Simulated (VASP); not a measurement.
Here is a VASP 6.6.1 calculation.

Contents of INCAR:

```
SYSTEM = Bi
PREC     = Accurate       ! precision mode
ENCUT    = 500            ! plane-wave cutoff, eV
EDIFF    = 1E-7           ! SCF threshold, eV
ISMEAR   = -1             ! smearing method
SIGMA    = 0.05           ! smearing width, eV
LREAL    = .FALSE.        ! projectors in reciprocal space
LASPH    = .TRUE.         ! aspherical terms in the spheres
NELM     = 120            ! most SCF steps
ALGO     = Normal         ! electronic algorithm
ISIF     = 3              ! what is computed and relaxed
LWAVE    = .FALSE.        ! write WAVECAR
LCHARG   = .FALSE.        ! write CHGCAR
IBRION   = 2              ! ionic algorithm
NSW      = 60             ! ionic steps
EDIFFG   = -0.005         ! ionic threshold
GGA_COMPAT= .FALSE.      
NELMIN   = 4
```

File KPOINTS:

```
Automatic mesh
0
G
  12 12 12
  0 0 0
```

Contents of POSCAR:

```
Bi
1.0
    3.2573011399      0.0000000000      0.0000000000
    0.0000000000      3.2573011399      0.0000000000
    0.0000000000      0.0000000000      3.2573011399
Bi
1
Direct
    0.0000000000      0.0000000000      0.0000000000
```

Potentials or basis: VASP PAW LDA potentials, release 64 (Bi_d).

Command:

```bash
$ cat potpaw_LDA.64/Bi_d/POTCAR > POTCAR
$ mpirun -np 1 vasp_std > vasp.out
```

Problem. What does it give for the relaxed cell?

Solution. a = 3.199 Å, b = 3.199 Å, c = 3.199 Å, α = 90.00°, β = 90.00°, γ = 90.00°.

Problem. Predict the space group after relaxing (to 0.1 Å).

Solution. Pm-3m (No. 221).

Final structure:
```cif
data_structure
_symmetry_space_group_name_H-M 'P 1'
_symmetry_Int_Tables_number 1
_cell_length_a 3.1992
_cell_length_b 3.1992
_cell_length_c 3.1992
_cell_angle_alpha 90.000
_cell_angle_beta 90.000
_cell_angle_gamma 90.000
_cell_volume 32.74
loop_
_atom_site_label
_atom_site_type_symbol
_atom_site_fract_x
_atom_site_fract_y
_atom_site_fract_z
_atom_site_occupancy
Bi1 Bi 0.00000 0.00000 0.00000 1
```

Cost: the LDA cell relaxation behind this took 19 s of wall time on one MPI rank of Intel Xeon 8481C. The host was shared, so the time is rough.
